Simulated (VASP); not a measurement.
# Lu (P6_3/mmc) in VASP: a series of runs

The runs below take Lu through electric field gradients, with PBE, LDA.

Everything below comes from runs of VASP 6.6.1. Logs are shortened: lines on timing, memory, paths and dates and some standing lists are left out, and cuts for length are marked.

### 1 The cell of the first run

Symmetry: P6_3/mmc, No. 194, hexagonal system. Conventional cell: a = 3.518 Å, b = 3.518 Å, c = 5.446 Å, α = 90.00°, β = 90.00°, γ = 120.00°. Lu (site symmetry -6m2) has 12 Lu at 3.40 to 3.52 Å within 4.5 Å.

### 2 Electric field gradients, PBE

INCAR

```
SYSTEM = Lu
ALGO     = Normal         ! electronic algorithm
EDIFF    = 1E-8           ! SCF threshold, eV
ENCUT    = 520            ! plane-wave cutoff, eV
GGA      = PE             ! functional
ISIF     = 2              ! what is computed and relaxed
ISMEAR   = -1             ! smearing method
LASPH    = .TRUE.         ! aspherical terms in the spheres
LCHARG   = .FALSE.        ! write CHGCAR
LEFG     = .TRUE.       
LREAL    = .FALSE.        ! projectors in reciprocal space
LWAVE    = .FALSE.        ! write WAVECAR
NBANDS   = 32             ! bands
NELM     = 80             ! most SCF steps
PREC     = Accurate       ! precision mode
SIGMA    = 0.03           ! smearing width, eV
```

KPOINTS

```
k-points
0
G
  12 12 7
  0 0 0
```

POSCAR

```
Lu
1.0
    3.5180521701      0.0000000000      0.0000000000
   -1.7590260851      3.0467225512      0.0000000000
    0.0000000000      0.0000000000      5.4460843400
Lu
2
Direct
    0.3333333333      0.6666666667      0.2500000000
    0.6666666667      0.3333333333      0.7500000000
```

Potentials or basis: VASP PAW PBE potentials, release 64 (Lu).

Launch:

```bash
> cat potpaw_PBE.64/Lu/POTCAR > POTCAR
> mpirun -np 1 vasp_std > vasp.out
```

OUTCAR:

```text
SYSTEM = Lu
   EDIFF = 1E-8
   ENCUT = 520
   GGA = PE
   ISIF = 2
   ISMEAR = -1
   LASPH = .TRUE.
   LREAL = .FALSE.
   NELM = 80
   PREC = Accurate

 ion  position               nearest neighbor table
   1  0.333  0.667  0.250-   2 3.40   2 3.40   2 3.40   2 3.40   2 3.40   2 3.40
   2  0.667  0.333  0.750-   1 3.40   1 3.40   1 3.40   1 3.40   1 3.40   1 3.40

  LATTYP: Found a hexagonal cell.
 ALAT       =     3.5180521701
 C/A-ratio  =     1.5480396756

  Lattice vectors:

 A1 = (   3.5180521701,   0.0000000000,   0.0000000000)
 A2 = (  -1.7590260851,   3.0467225512,   0.0000000000)
 A3 = (   0.0000000000,   0.0000000000,   5.4460843400)

Analysis of symmetry for initial positions (statically):
=====================================================================
 Subroutine PRICEL returns:
 Original cell was already a primitive cell.

 Routine SETGRP: Setting up the symmetry group for a
 hexagonal supercell.

 Subroutine GETGRP returns: Found 24 space group operations
 (whereof 12 operations were pure point group operations)
 out of a pool of 24 trial point group operations.

The static configuration has the point symmetry D_3d.
 The point group associated with its full space group is D_6h.

Analysis of symmetry for dynamics (positions and initial velocities):
=====================================================================
 Subroutine PRICEL returns:
 Original cell was already a primitive cell.

 Routine SETGRP: Setting up the symmetry group for a
 hexagonal supercell.

 Subroutine GETGRP returns: Found 24 space group operations
 (whereof 12 operations were pure point group operations)
 out of a pool of 24 trial point group operations.

The dynamic configuration has the point symmetry D_3d.
 The point group associated with its full space group is D_6h.

 Subroutine INISYM returns: Found 24 space group operations
 (whereof 12 operations are pure point group operations),
 and found     1 'primitive' translations

----------------------------------------------------------------------------------------

                                     Primitive cell

  volume of cell :      58.3740

  direct lattice vectors                    reciprocal lattice vectors
     3.518052170  0.000000000  0.000000000     0.284248201  0.164110775  0.000000000
    -1.759026085  3.046722551  0.000000000     0.000000000  0.328221551  0.000000000
     0.000000000  0.000000000  5.446084340     0.000000000  0.000000000  0.183618163

  length of vectors
     3.518052170  3.518052170  5.446084340     0.328221551  0.328221551  0.183618163

  position of ions in fractional coordinates (direct lattice)
     0.333333333  0.666666667  0.250000000
     0.666666667  0.333333333  0.750000000

  ion indices of the primitive-cell ions
   primitive index   ion index
                 1           1
                 2           2

----------------------------------------------------------------------------------------

 KPOINTS: k-points

Automatic generation of k-mesh.
 Grid dimensions read from file:
 generate k-points for:   12   12    7

 Generating k-lattice:

  Cartesian coordinates                     Fractional coordinates (reciprocal lattice)
     0.023687350  0.013675898  0.000000000     0.083333333  0.000000000  0.000000000
     0.000000000  0.027351796  0.000000000     0.000000000  0.083333333  0.000000000
     0.000000000  0.000000000  0.026231166     0.000000000  0.000000000  0.142857143

  Length of vectors
     0.027351796  0.027351796  0.026231166

  Shift w.r.t. Gamma in fractional coordinates (k-lattice)
     0.000000000  0.000000000  0.000000000

 Subroutine IBZKPT returns following result:
 ===========================================

 Found     76 irreducible k-points:

 Following reciprocal coordinates:
            Coordinates               Weight
  0.000000  0.000000  0.000000      1.000000
  0.083333  0.000000  0.000000      6.000000
  0.166667  0.000000  0.000000      6.000000
  0.250000  0.000000  0.000000      6.000000
  0.333333  0.000000  0.000000      6.000000
  0.416667 -0.000000  0.000000      6.000000
[... 16 lines left out ...]
  0.250000  0.000000  0.142857     12.000000
  0.333333  0.000000  0.142857     12.000000
 [... further k-points ...]
   k-points           NKPTS =     76   k-points in BZ     NKDIM =     76   number of bands    NBANDS=     32
   number of dos      NEDOS =    301   number of ions     NIONS =      2
   total plane-waves  NPLWV =  32928
   dimension x,y,z NGX =    28 NGY =   28 NGZ =   42
   dimension x,y,z NGXF=    56 NGYF=   56 NGZF=   84
   ions per type =               2
   NGX,Y,Z   is equivalent  to a cutoff of  13.23, 13.23, 12.82 a.u.
   NGXF,Y,Z  is equivalent  to a cutoff of  26.46, 26.46, 25.64 a.u.
 SYSTEM =  Lu
   PREC   = accura    normal or accurate (medium, high low for compatibility)
   ISTART =      0    job   : 0-new  1-cont  2-samecut
   ICHARG =      2    charge: 1-file 2-atom 10-const
   ISPIN  =      1    spin polarized calculation?
   LNONCOLLINEAR =      F non collinear calculations
   LSORBIT =      F    spin-orbit coupling
   LASPH  =      T    aspherical Exc in radial PAW
   ENCUT  =  520.0 eV  38.22 Ry    6.18 a.u.   6.54  6.54 10.13*2*pi/ulx,y,z
   NELM   =     80;   NELMIN=  2; NELMDL= -5     # of ELM steps
   EDIFF  = 0.1E-07   stopping-criterion for ELM
   LREAL  =      F    real-space projection
   EDIFFG = 0.1E-06   stopping-criterion for IOM
   NSW    =      0    number of steps for IOM
   IBRION =     -1    ionic relax: 0-MD 1-quasi-New 2-CG
   NFREE  =      0    steps in history (QN), initial steepest desc. (CG)
   ISIF   =      2    stress and relaxation
   ISYM   =      2    0-nonsym 1-usesym 2-fastsym
   POTIM  = 0.5000    time-step for ionic-motion
   TEBEG  =    0.0;   TEEND  =   0.0 temperature during run
   PSTRESS=    0.0 pullay stress
   NELECT =      50.0000    total number of electrons
   NUPDOWN=      -1.0000    fix difference up-down
   EMIN   =  10.00;   EMAX   =-10.00  energy-range for DOS
   EFERMI =   0.00;   METHOD = LEGACY
   ISMEAR =    -1;   SIGMA  =   0.03  broadening in eV -4-tet -1-fermi 0-gaus
   EFERMI_NEDOS =   21; number of points for ismear=-14 and -15
   IALGO  =     38    algorithm
   IMIX   =      4    mixing-type and parameters
     AMIX     =   0.40;   BMIX     =  1.00
     AMIX_MAG =   1.60;   BMIX_MAG =  1.00
  volume/ion in A,a.u.               =      29.19       196.96
  Fermi-wavevector in a.u.,A,eV,Ry     =   1.554742  2.938036 32.888309  2.417223
  Thomas-Fermi vector in A             =   2.658784
   LORBIT       =      0    0 simple, 1 ext, 2 COOP (PROOUT), +10 PAW based schemes
   GGA     = PE    functional components
   LHFCALC =     F    Hartree Fock is set to
   AEXX    =    0.0000 exact exchange contribution
   IVDW    =     0    specifies the selected vdW correction
   LEPSILON=     F    determine dielectric tensor
   LRPA    =     F    only Hartree local field effects (RPA)
 non-spin polarized calculation
  energy-cutoff  :      520.00
  volume of cell :       58.37
 maximum number of plane-waves:      1622
 NGX is ok and might be reduce to    28

 number of electron      49.9999995 magnetization

 Free energy of the ion-electron system (eV)
  ---------------------------------------------------
  ext. energy  EPLUGINS =         0.00000000
  ---------------------------------------------------
  free energy    TOTEN  =        -9.04716003 eV

  energy without entropy =       -9.03686507  energy(sigma->0) =       -9.04201255

 E-fermi :   2.2188     XC(G=0): -10.6533

 val. band max:        2.2176007447   @ k =   0.4167  -0.0000   0.4286
 cond. band min:       2.2296237946   @ k =   0.4167  -0.0000   0.2857
 fundamental gap:      0.0120230499
 Fermi energy:         2.2187684093

 k-point     1 :       0.0000    0.0000    0.0000
  band No.  band energies     occupation
      1     -53.9866      2.00000
      2     -53.9498      2.00000
      3     -24.9343      2.00000
      4     -24.5105      2.00000
      5     -24.5105      2.00000
      6     -24.4222      2.00000
[... 24 lines left out ...]
     31       5.5968      0.00000
     32       5.5968      0.00000
[... 774 lines left out ...]
      2     -53.9474      2.00000
      3     -24.8173      2.00000
      4     -24.7082      2.00000
      5     -24.6712      2.00000
      6     -24.5822      2.00000
[... 24 lines left out ...]
     31       6.9359      0.00000
     32       7.1570      0.00000

 [... further k-points ...]

------------------------ aborting loop because EDIFF is reached ----------------------------------------

  FORCE on cell =-STRESS in cart. coord.  units (eV):
  Direction    XX          YY          ZZ          XY          YZ          ZX
  --------------------------------------------------------------------------------------
  -------------------------------------------------------------------------------------
  Total       -0.0478032     -0.0478032      0.1014248      0.0000000      0.0000000      0.0000000
  in kB       -1.3120417     -1.3120417      2.7837807      0.0000000      0.0000000      0.0000000
  external PRESSURE =       0.0532324 kB  Pullay stress =       0.0000000 kB

 VOLUME and BASIS-vectors are now :
 -----------------------------------------------------------------------------
  energy-cutoff  :      520.00
  volume of cell :       58.37
      direct lattice vectors                 reciprocal lattice vectors
     3.518052170  0.000000000  0.000000000     0.284248201  0.164110775  0.000000000
    -1.759026085  3.046722551  0.000000000     0.000000000  0.328221551  0.000000000
     0.000000000  0.000000000  5.446084340     0.000000000  0.000000000  0.183618163

 POSITION                                       TOTAL-FORCE (eV/Angst)
 -----------------------------------------------------------------------------------
     -0.00000      2.03115      1.36152        -0.000000      0.000000      0.000000
      1.75903      1.01557      4.08456         0.000000     -0.000000      0.000000
 -----------------------------------------------------------------------------------
    total drift:                                0.000000     -0.000000      0.000000

  FREE ENERGIE OF THE ION-ELECTRON SYSTEM (eV)
  ---------------------------------------------------
  free  energy   TOTEN  =        -9.0471600336 eV

  energy  without entropy=       -9.0368650701  energy(sigma->0) =       -9.04201255

 Electric field gradients (V/A^2)
---------------------------------------------------------------------
 ion       V_xx      V_yy      V_zz      V_xy      V_xz      V_yz
---------------------------------------------------------------------
   1     -39.743   -39.743    79.486     0.000    -0.000     0.000
   2     -39.743   -39.743    79.486     0.000     0.000    -0.000
---------------------------------------------------------------------

 Electric field gradients after diagonalization (V/A^2)
 (convention: |V_zz| > |V_xx| > |V_yy|)
----------------------------------------------------------------------
 ion       V_xx      V_yy      V_zz     asymmetry (V_yy - V_xx)/ V_zz
----------------------------------------------------------------------
   1     -39.743   -39.743    79.486       0.000
   2     -39.743   -39.743    79.486       0.000
----------------------------------------------------------------------

           NMR quadrupolar parameters

 Cq : quadrupolar parameter    Cq=e*Q*V_zz/h
 eta: asymmetry parameters     (V_yy - V_xx)/ V_zz
 Q  : nuclear electric quadrupole moment in mb (millibarn)
----------------------------------------------------------------------
 ion       Cq(MHz)       eta       Q (mb)
----------------------------------------------------------------------
   1       0.192       0.000       1.000
   2       0.192       0.000       1.000
----------------------------------------------------------------------
```

It took 2.1 min on 1 thread of Intel Xeon Platinum 8259CL at 2.50GHz (Skylake/Cascade Lake), shared host; peak memory 0.26 GiB.

Results:

* Free energy: -9.0472 eV
* Pressure: 0.0 GPa
* Band gap on the k mesh: zero (bands 25 and 26 overlap by 1.67 eV)
* Largest electric field gradient by atom: Lu +79.5 V/Å²

Electric field gradients, principal values (V/Å²):
| atom | least | middle | greatest (by size) |
| --- | --- | --- | --- |
| 1 Lu | -39.743 | -39.743 | 79.486 |
| 2 Lu | -39.743 | -39.743 | 79.486 |

Caveat: without QUAD_EFG the Cq values of the log hold for a quadrupole moment of 1 mb, not for the nuclei; spin-orbit coupling is left out, which moves the levels of the heavy elements.

### 3 Electric field gradients, LDA, collinear spin

INCAR

```
SYSTEM = Lu
PREC = Accurate ; ENCUT = 520
EDIFF = 1E-8 ; ISMEAR = -5
SIGMA = 0.1 ; LREAL = .FALSE.
LASPH = .TRUE. ; NELM = 200
ALGO = Normal ; ISIF = 2
LWAVE = .FALSE. ; LCHARG = .FALSE.
ISPIN = 2 ; MAGMOM = 0.2 0.2
LORBIT = 11 ; GGA = CA
LEFG = .TRUE. ; NBANDS = 36
GGA_COMPAT = .FALSE.
```

KPOINTS

```
Automatic mesh
0
G
  12 12 7
  0 0 0
```

POSCAR is that of step 2.

Potentials or basis: VASP PAW PBE potentials, release 64 (Lu).

Launch:

```bash
> cat potpaw_PBE.64/Lu/POTCAR > POTCAR
> mpirun -np 1 vasp_std > vasp.out
```

OUTCAR:

```text
SYSTEM = Lu
   PREC = Accurate
   ENCUT = 520
   EDIFF = 1E-8
   ISMEAR = -5
   LREAL = .FALSE.
   LASPH = .TRUE.
   NELM = 200
   ISIF = 2
   ISPIN = 2
   LORBIT = 11
   GGA = CA

 ion  position               nearest neighbor table
   1  0.333  0.667  0.250-   2 3.40   2 3.40   2 3.40   2 3.40   2 3.40   2 3.40
   2  0.667  0.333  0.750-   1 3.40   1 3.40   1 3.40   1 3.40   1 3.40   1 3.40

  LATTYP: Found a hexagonal cell.
 ALAT       =     3.5180521701
 C/A-ratio  =     1.5480396756

  Lattice vectors:

 A1 = (   3.5180521701,   0.0000000000,   0.0000000000)
 A2 = (  -1.7590260851,   3.0467225512,   0.0000000000)
 A3 = (   0.0000000000,   0.0000000000,   5.4460843400)

Analysis of symmetry for initial positions (statically):
=====================================================================
[... 2102 lines left out ...]
 -----------------------------------------------------------------------------------
    total drift:                                0.000000     -0.000000      0.000000

  FREE ENERGIE OF THE ION-ELECTRON SYSTEM (eV)
  ---------------------------------------------------
  free  energy   TOTEN  =       -10.2834690508 eV

  energy  without entropy=      -10.2834690508  energy(sigma->0) =      -10.28346905

 Electric field gradients (V/A^2)
---------------------------------------------------------------------
 ion       V_xx      V_yy      V_zz      V_xy      V_xz      V_yz
---------------------------------------------------------------------
   1     -39.612   -39.612    79.224     0.000    -0.000     0.000
   2     -39.612   -39.612    79.224     0.000     0.000    -0.000
---------------------------------------------------------------------

 Electric field gradients after diagonalization (V/A^2)
 (convention: |V_zz| > |V_xx| > |V_yy|)
----------------------------------------------------------------------
 ion       V_xx      V_yy      V_zz     asymmetry (V_yy - V_xx)/ V_zz
----------------------------------------------------------------------
   1     -39.612   -39.612    79.224       0.000
   2     -39.612   -39.612    79.224       0.000
----------------------------------------------------------------------

           NMR quadrupolar parameters

 Cq : quadrupolar parameter    Cq=e*Q*V_zz/h
 eta: asymmetry parameters     (V_yy - V_xx)/ V_zz
 Q  : nuclear electric quadrupole moment in mb (millibarn)
----------------------------------------------------------------------
 ion       Cq(MHz)       eta       Q (mb)
----------------------------------------------------------------------
   1       0.192       0.000       1.000
   2       0.192       0.000       1.000
----------------------------------------------------------------------

 total charge

# of ion       s       p       d       f       tot
--------------------------------------------------
    1        2.361   6.041   0.817  13.955  23.175
    2        2.361   6.041   0.817  13.955  23.175
--------------------------------------------------
tot          4.723  12.082   1.635  27.910  46.349

 magnetization (x)

# of ion       s       p       d       f       tot
--------------------------------------------------
    1       -0.000   0.000   0.000   0.000   0.000
    2       -0.000   0.000   0.000   0.000   0.000
--------------------------------------------------
tot         -0.000   0.000   0.000   0.000   0.000
```

stdout:

```text
POSCAR found type information on POSCAR Lu
 POSCAR found :  1 types and       2 ions
 scaLAPACK will be used
 -----------------------------------------------------------------------------
|                                                                             |
[... 28 lines left out ...]
|     occupations, so forces and stress will be inaccurate. We suggest        |
|     using a different smearing scheme ISMEAR = 1 or 2 for metals in         |
|     relaxations.                                                            |
|                                                                             |
 -----------------------------------------------------------------------------
```

It took 9.6 min on 1 thread of Intel Xeon Platinum 8259CL at 2.50GHz (Skylake/Cascade Lake), shared host; peak memory 0.33 GiB.

What came out:

- Free energy: -10.2835 eV
- Pressure: -5.0 GPa
- Band gap on the k mesh: zero (filled and empty bands overlap)
- Net moment: 0.00 μB per cell
- Largest electric field gradient by atom: Lu +79.2 V/Å²
- Valence electrons inside the program's atomic spheres: Lu 23.18

Electric field gradients, principal values (V/Å²):
```tsv
atom	least	middle	greatest (by size)
1 Lu	-39.612	-39.612	79.224
2 Lu	-39.612	-39.612	79.224
```

Caveat: the cell stands under tension; without QUAD_EFG the Cq values of the log hold for a quadrupole moment of 1 mb, not for the nuclei; the PAW data sets were made with another functional, which shifts forces and pressure a little; spin-orbit coupling is left out, which moves the levels of the heavy elements; tetrahedron occupations give inexact forces and stress in metals.
